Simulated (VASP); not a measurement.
# Mg2O (P4_2/mnm) in VASP: a series of runs

The runs below take Mg2O through relaxation of cell and atoms, with PBE.

All numbers are computed with VASP 6.6.1; they aren't measurements. Logs are shortened: lines on timing, memory, paths and dates and some standing lists are left out, and cuts for length are marked.

### Step 1. The cell of the first run

It takes space group P4_2/mnm (No. 136, tetragonal). Conventional cell: a = 5.070 Å, b = 5.070 Å, c = 3.094 Å, α = 90.00°, β = 90.00°, γ = 90.00°. Within 2.8 Å of Mg (site symmetry m2m) lie 3 O at 2.12 to 2.13 Å. Within 2.8 Å of O (site symmetry mmm) lie 6 Mg at 2.12 to 2.13 Å.

The cell was generated, and may not be a known phase.

### Step 2. Relaxation of cell and atoms, PBE

INCAR

```
SYSTEM = Mg2O
ALGO = Normal
EDIFF = 1E-7
EDIFFG = -0.08
ENCUT = 600
GGA = PE
GGA_COMPAT = .False.
IBRION = 2
ISIF = 3
ISMEAR = 0
LASPH = .True.
LCHARG = .False.
LREAL = .False.
LWAVE = .False.
NELM = 120
NELMIN = 4
NSW = 36
PREC = Accurate
SIGMA = 0.2
```

KPOINTS

```
k-points
0
Gamma
  3 3 5
  0 0 0
```

POSCAR

```
Mg2O
1.0
    5.0697373600      0.0000000000      0.0000000000
    0.0000000000      5.0697373600      0.0000000000
    0.0000000000      0.0000000000      3.0935823200
Mg O
4 2
Direct
    0.2955363700      0.2955363700      0.0000000000
    0.7044636300      0.7044636300      0.0000000000
    0.7955363700      0.2044636300      0.5000000000
    0.2044636300      0.7955363700      0.5000000000
    0.0000000000      0.0000000000      0.0000000000
    0.5000000000      0.5000000000      0.5000000000
```

Potentials or basis: VASP PAW PBE potentials, release 64 (Mg, O).

Launch:

```
> cat potpaw_PBE.64/Mg/POTCAR potpaw_PBE.64/O/POTCAR > POTCAR
> mpirun -np 1 vasp_std > vasp.out
```

OUTCAR:

```text
SYSTEM = Mg2O
   EDIFF = 1E-7
   EDIFFG = -0.08
   ENCUT = 600
   GGA = PE
   IBRION = 2
   ISIF = 3
   ISMEAR = 0
   LASPH = .True.
   LREAL = .False.
   NELM = 120
   NELMIN = 4
   NSW = 36
   PREC = Accurate

 ion  position               nearest neighbor table
   1  0.296  0.296  0.000-   5 2.12   6 2.13   6 2.13   2 2.93   4 3.01   3 3.01   4 3.01   3 3.01
                             4 3.01   4 3.01   3 3.01   3 3.01   2 3.64   2 3.64
   2  0.704  0.704  0.000-   5 2.12   6 2.13   6 2.13   1 2.93   4 3.01   3 3.01   4 3.01   3 3.01
                             3 3.01   3 3.01   4 3.01   4 3.01   1 3.64   1 3.64
   3  0.796  0.204  0.500-   6 2.12   5 2.13   5 2.13   4 2.93   1 3.01   1 3.01   2 3.01   2 3.01
                             2 3.01   2 3.01   1 3.01   1 3.01   4 3.64   4 3.64
   4  0.204  0.796  0.500-   6 2.12   5 2.13   5 2.13   3 2.93   1 3.01   1 3.01   2 3.01   2 3.01
                             1 3.01   1 3.01   2 3.01   2 3.01   3 3.64   3 3.64
   5  0.000  0.000  0.000-   1 2.12   2 2.12   3 2.13   4 2.13   3 2.13   4 2.13
   6  0.500  0.500  0.500-   3 2.12   4 2.12   1 2.13   2 2.13   1 2.13   2 2.13

  LATTYP: Found a simple tetragonal cell.
 ALAT       =     5.0697373600
 C/A-ratio  =     0.6102056380

  Lattice vectors:

 A1 = (   5.0697373600,   0.0000000000,   0.0000000000)
 A2 = (   0.0000000000,   5.0697373600,   0.0000000000)
 A3 = (   0.0000000000,   0.0000000000,   3.0935823200)

Analysis of symmetry for initial positions (statically):
=====================================================================
 Subroutine PRICEL returns:
 Original cell was already a primitive cell.

 Routine SETGRP: Setting up the symmetry group for a
 simple tetragonal supercell.

 Subroutine GETGRP returns: Found 16 space group operations
 (whereof  8 operations were pure point group operations)
 out of a pool of 16 trial point group operations.

The static configuration has the point symmetry D_2h.
 The point group associated with its full space group is D_4h.

Analysis of symmetry for dynamics (positions and initial velocities):
=====================================================================
 Subroutine PRICEL returns:
 Original cell was already a primitive cell.

 Routine SETGRP: Setting up the symmetry group for a
 simple tetragonal supercell.

 Subroutine GETGRP returns: Found 16 space group operations
 (whereof  8 operations were pure point group operations)
 out of a pool of 16 trial point group operations.

The dynamic configuration has the point symmetry D_2h.
 The point group associated with its full space group is D_4h.

 Subroutine INISYM returns: Found 16 space group operations
 (whereof  8 operations are pure point group operations),
 and found     1 'primitive' translations

----------------------------------------------------------------------------------------

                                     Primitive cell

  volume of cell :      79.5120

  direct lattice vectors                    reciprocal lattice vectors
     5.069737360  0.000000000  0.000000000     0.197248877  0.000000000  0.000000000
     0.000000000  5.069737360  0.000000000     0.000000000  0.197248877  0.000000000
     0.000000000  0.000000000  3.093582320     0.000000000  0.000000000  0.323249843

  length of vectors
     5.069737360  5.069737360  3.093582320     0.197248877  0.197248877  0.323249843

  position of ions in fractional coordinates (direct lattice)
     0.295536370  0.295536370  0.000000000
     0.704463630  0.704463630  0.000000000
     0.795536370  0.204463630  0.500000000
     0.204463630  0.795536370  0.500000000
     0.000000000  0.000000000  0.000000000
     0.500000000  0.500000000  0.500000000

  ion indices of the primitive-cell ions
   primitive index   ion index
                 1           1
                 2           2
                 3           3
                 4           4
                 5           5
                 6           6

----------------------------------------------------------------------------------------

 KPOINTS: k-points

Automatic generation of k-mesh.
 Grid dimensions read from file:
 generate k-points for:    3    3    5

 Generating k-lattice:

  Cartesian coordinates                     Fractional coordinates (reciprocal lattice)
     0.065749626  0.000000000  0.000000000     0.333333333  0.000000000  0.000000000
     0.000000000  0.065749626  0.000000000     0.000000000  0.333333333  0.000000000
     0.000000000  0.000000000  0.064649969     0.000000000  0.000000000  0.200000000

  Length of vectors
     0.065749626  0.065749626  0.064649969

  Shift w.r.t. Gamma in fractional coordinates (k-lattice)
     0.000000000  0.000000000  0.000000000

 Subroutine IBZKPT returns following result:
 ===========================================

 Found      9 irreducible k-points:

 Following reciprocal coordinates:
            Coordinates               Weight
  0.000000  0.000000  0.000000      1.000000
  0.333333  0.000000  0.000000      4.000000
  0.333333  0.333333  0.000000      4.000000
  0.000000  0.000000  0.200000      2.000000
  0.333333  0.000000  0.200000      8.000000
  0.333333  0.333333  0.200000      8.000000
  0.000000  0.000000  0.400000      2.000000
  0.333333  0.000000  0.400000      8.000000
  0.333333  0.333333  0.400000      8.000000
   k-points           NKPTS =      9   k-points in BZ     NKDIM =      9   number of bands    NBANDS=     14
   number of dos      NEDOS =    301   number of ions     NIONS =      6
   total plane-waves  NPLWV =  49392
   dimension x,y,z NGX =    42 NGY =   42 NGZ =   28
   dimension x,y,z NGXF=    84 NGYF=   84 NGZF=   56
   ions per type =               4   2
   NGX,Y,Z   is equivalent  to a cutoff of  13.77, 13.77, 15.05 a.u.
   NGXF,Y,Z  is equivalent  to a cutoff of  27.55, 27.55, 30.09 a.u.
 SYSTEM =  Mg2O
   PREC   = accura    normal or accurate (medium, high low for compatibility)
   ISTART =      0    job   : 0-new  1-cont  2-samecut
   ICHARG =      2    charge: 1-file 2-atom 10-const
   ISPIN  =      1    spin polarized calculation?
   LNONCOLLINEAR =      F non collinear calculations
   LSORBIT =      F    spin-orbit coupling
   LASPH  =      T    aspherical Exc in radial PAW
   ENCUT  =  600.0 eV  44.10 Ry    6.64 a.u.  10.13 10.13  6.18*2*pi/ulx,y,z
   NELM   =    120;   NELMIN=  4; NELMDL= -5     # of ELM steps
   EDIFF  = 0.1E-06   stopping-criterion for ELM
   LREAL  =      F    real-space projection
   EDIFFG = -.8E-01   stopping-criterion for IOM
   NSW    =     36    number of steps for IOM
   IBRION =      2    ionic relax: 0-MD 1-quasi-New 2-CG
   NFREE  =      1    steps in history (QN), initial steepest desc. (CG)
   ISIF   =      3    stress and relaxation
   ISYM   =      2    0-nonsym 1-usesym 2-fastsym
   POTIM  = 0.5000    time-step for ionic-motion
   TEBEG  =    0.0;   TEEND  =   0.0 temperature during run
   PSTRESS=    0.0 pullay stress
   NELECT =      20.0000    total number of electrons
   NUPDOWN=      -1.0000    fix difference up-down
   EMIN   =  10.00;   EMAX   =-10.00  energy-range for DOS
   EFERMI =   0.00;   METHOD = LEGACY
   ISMEAR =     0;   SIGMA  =   0.20  broadening in eV -4-tet -1-fermi 0-gaus
   EFERMI_NEDOS =   21; number of points for ismear=-14 and -15
   IALGO  =     38    algorithm
   IMIX   =      4    mixing-type and parameters
     AMIX     =   0.40;   BMIX     =  1.00
     AMIX_MAG =   1.60;   BMIX_MAG =  1.00
  volume/ion in A,a.u.               =      13.25        89.43
  Fermi-wavevector in a.u.,A,eV,Ry     =   1.033413  1.952868 14.530242  1.067943
  Thomas-Fermi vector in A             =   2.167659
   LORBIT       =      0    0 simple, 1 ext, 2 COOP (PROOUT), +10 PAW based schemes
   GGA     = PE    functional components
   LHFCALC =     F    Hartree Fock is set to
   AEXX    =    0.0000 exact exchange contribution
   IVDW    =     0    specifies the selected vdW correction
   LEPSILON=     F    determine dielectric tensor
   LRPA    =     F    only Hartree local field effects (RPA)
 conjugate gradient relaxation of ions
 non-spin polarized calculation
 Gauss-broadening in eV      SIGMA  =   0.20
  energy-cutoff  :      600.00
  volume of cell :       79.51
 maximum number of plane-waves:      2672
 NGX is ok and might be reduce to    42

--------------------------------------- Ionic step        1  -------------------------------------------

 number of electron      19.9999996 magnetization

 Free energy of the ion-electron system (eV)
  ---------------------------------------------------
  ext. energy  EPLUGINS =         0.00000000
  ---------------------------------------------------
  free energy    TOTEN  =       -24.09330523 eV

  energy without entropy =      -24.06566577  energy(sigma->0) =      -24.07948550

 E-fermi :   5.1904     XC(G=0):  -9.8916

 val. band max:        5.1809878073   @ k =   0.3333   0.3333   0.0000
 cond. band min:       5.9994374144   @ k =   0.3333   0.3333   0.2000
 fundamental gap:      0.8184496071
 Fermi energy:         5.1904233536

 k-point     1 :       0.0000    0.0000    0.0000
  band No.  band energies     occupation
      1     -15.1292      2.00000
      2     -14.8378      2.00000
      3      -1.8732      2.00000
      4      -1.8732      2.00000
      5      -0.5975      2.00000
      6      -0.5975      2.00000
      7       0.2138      2.00000
      8       0.2764      2.00000
      9       0.2967      2.00000
     10       2.8507      2.00000
     11       7.3534      0.00000
     12       8.0576      0.00000
     13       8.0576      0.00000
     14      11.0359      0.00000
[... 251 lines left out ...]
  energy  without entropy=      -24.2081631869  energy(sigma->0) =      -24.22138562

--------------------------------------- Ionic step        4  -------------------------------------------

 number of electron      19.9999997 magnetization

 Free energy of the ion-electron system (eV)
  ---------------------------------------------------
  ext. energy  EPLUGINS =         0.00000000
  ---------------------------------------------------
  free energy    TOTEN  =       -24.23690937 eV

  energy without entropy =      -24.21052641  energy(sigma->0) =      -24.22371789

 E-fermi :   4.5790     XC(G=0):  -9.6008

 val. band max:        4.5025249394   @ k =   0.3333   0.3333   0.4000
 cond. band min:       4.6261733686   @ k =   0.0000   0.0000   0.4000
 fundamental gap:      0.1236484292
 Fermi energy:         4.5789849081

 k-point     1 :       0.0000    0.0000    0.0000
  band No.  band energies     occupation
      1     -15.2338      2.00000
      2     -14.9999      2.00000
      3      -2.0732      2.00000
      4      -2.0732      2.00000
      5      -0.8594      2.00000
      6      -0.8594      2.00000
      7      -0.2084      2.00000
      8       0.0856      2.00000
      9       0.1468      2.00000
     10       2.3617      2.00000
     11       6.8052      0.00000
     12       7.1611      0.00000
     13       7.1611      0.00000
     14       9.7828      0.00000
[... 167 lines left out ...]
  FREE ENERGIE OF THE ION-ELECTRON SYSTEM (eV)
  ---------------------------------------------------
  free  energy   TOTEN  =       -24.2369093718 eV

  energy  without entropy=      -24.2105264077  energy(sigma->0) =      -24.22371789

 reached required accuracy - stopping structural energy minimisation
```

Wall time 70 s (1 thread of Intel Xeon 8481C, shared host); peak memory 0.22 GiB.

What came out:

- Free energy: -24.2369 eV
- Relaxed volume: 14.29 Å³/atom
- Relaxed cell: a = 5.240 Å, b = 5.240 Å, c = 3.124 Å, α = 90.00°, β = 90.00°, γ = 90.00°
- Space group after relaxing (to 0.1 Å): P4_2/mnm (No. 136)
- Energy gained by relaxing: 23.9 meV/atom
- Ionic steps: 4
- Pressure after relaxing: -0.1 GPa
- Largest force after relaxing: 0.021 eV/Å
- Band gap on the k mesh: zero (bands 10 and 11 overlap by 0.23 eV)

Forces on the atoms (eV/Å):
```
Mg  -0.015 -0.015  0.000
Mg   0.015  0.015  0.000
Mg  -0.015  0.015  0.000
Mg   0.015 -0.015  0.000
O    0.000  0.000  0.000
O    0.000  0.000  0.000
```

Step by step:
```csv
step,energy change (eV),largest force (eV/Å),pressure (GPa),volume (Å³)
1,0.0000,0.2295,6.54,79.51
2,-0.1413,0.0414,-0.18,85.89
3,-0.1413,0.0398,-0.24,85.95
4,-0.1436,0.0212,-0.10,85.76
```

Final structure:
```
CELL_PARAMETERS angstrom
5.23970 0.00000 0.00000
0.00000 5.23970 0.00000
0.00000 0.00000 3.12388
ATOMIC_POSITIONS crystal
Mg 0.29370 0.29370 0.00000
Mg 0.70630 0.70630 0.00000
Mg 0.79370 0.20630 0.50000
Mg 0.20630 0.79370 0.50000
O 0.00000 0.00000 0.00000
O 0.50000 0.50000 0.50000
```

Levels at points of the mesh, in eV from the Fermi level:
```tsv
k point	band 6	band 7	band 8	band 9	band 10	band 11	band 12	band 13	band 14
(0.00, 0.00, 0.00)	-5.44	-4.79	-4.49	-4.43	-2.22	2.23	2.58	2.58	5.20
```

Caveat: the k points lie up to 0.40 Å⁻¹ apart in the final cell; semilocal functionals underestimate gaps, and a narrow one can read as zero.

### Step 3. Relaxation of cell and atoms, PBE

This run uses another cell than the first one, of 13.75 Å³/atom.

INCAR

```
SYSTEM = Mg2O
PREC = Accurate
ENCUT = 600
EDIFF = 1E-7
ISMEAR = 0
SIGMA = 0.2
LREAL = .False.
LASPH = .True.
NELM = 120
ALGO = Normal
ISIF = 3
LWAVE = .False.
LCHARG = .False.
GGA = PE
IBRION = 2
NSW = 36
EDIFFG = -0.08
GGA_COMPAT = .False.
NELMIN = 4
```

KPOINTS

```
regular mesh
0
Gamma
  3 3 5
  0 0 0
```

POSCAR

```
Mg2O
1.0
    5.0000000000      0.0000000000      0.0000000000
    0.0000000000      5.0000000000      0.0000000000
    0.0000000000      0.0000000000      3.3000000000
Mg O
4 2
Direct
    0.8000000000      0.2000000000      0.5000000000
    0.2000000000      0.8000000000      0.5000000000
    0.3000000000      0.3000000000      0.0000000000
    0.7000000000      0.7000000000      0.0000000000
    0.5000000000      0.5000000000      0.5000000000
    0.0000000000      0.0000000000      0.0000000000
```

Potentials or basis: VASP PAW PBE potentials, release 64 (Mg, O).

Launch:

```
> cat potpaw_PBE.64/Mg/POTCAR potpaw_PBE.64/O/POTCAR > POTCAR
> mpirun -np 1 vasp_std > vasp.out
```

Wall time 52 s (1 thread of Intel Xeon 8481C, shared host); peak memory 0.21 GiB.

It converged, with:

- Free energy: -24.2397 eV
- Relaxed volume: 14.35 Å³/atom
- Relaxed cell: a = 5.256 Å, b = 5.256 Å, c = 3.116 Å, α = 90.00°, β = 90.00°, γ = 90.00°
- Space group after relaxing (to 0.1 Å): P4_2/mnm (No. 136)
- Energy gained by relaxing: 59.3 meV/atom
- Ionic steps: 4
- Pressure after relaxing: -0.4 GPa
- Largest force after relaxing: 0.011 eV/Å
- Band gap on the k mesh: zero (bands 10 and 11 overlap by 0.26 eV)

Forces on the atoms (eV/Å):
```
Mg  -0.008  0.008  0.000
Mg   0.008 -0.008  0.000
Mg  -0.008 -0.008  0.000
Mg   0.008  0.008  0.000
O    0.000  0.000  0.000
O    0.000  0.000  0.000
```

Stress tensor (GPa, compression positive):
```
-0.47  0.00  0.00
 0.00 -0.47  0.00
 0.00  0.00 -0.24
```

The path:
| step | energy change (eV) | largest force (eV/Å) | pressure (GPa) | volume (Å³) |
| --- | --- | --- | --- | --- |
| 1 | 0.0000 | 0.5326 | 3.96 | 82.50 |
| 2 | -0.2960 | 0.1919 | -0.49 | 86.52 |
| 3 | -0.3291 | 0.0481 | -2.24 | 88.43 |
| 4 | -0.3559 | 0.0113 | -0.40 | 86.09 |

Final structure:
```
Mg O
1.0
     5.25619    0.00000    0.00000
     0.00000    5.25619    0.00000
     0.00000    0.00000    3.11626
Mg O
4 2
Cartesian
  4.1729 1.0833 1.5581
  1.0833 4.1729 1.5581
  1.5448 1.5448 3.1163
  3.7114 3.7114 0.0000
  2.6281 2.6281 1.5581
  0.0000 0.0000 0.0000
```

Levels at points of the mesh, in eV from the Fermi level:
```tsv
k point	band 7	band 8	band 9	band 10	band 11	band 12	band 13	band 14
(0.00, 0.00, 0.00)	-4.79	-4.45	-4.40	-2.22	2.23	2.55	2.55	5.16
```

Caveat: the k points lie up to 0.40 Å⁻¹ apart in the final cell; semilocal functionals underestimate gaps, and a narrow one can read as zero.

The gap in the log of VASP goes by the Fermi energy; the results here count the filled bands.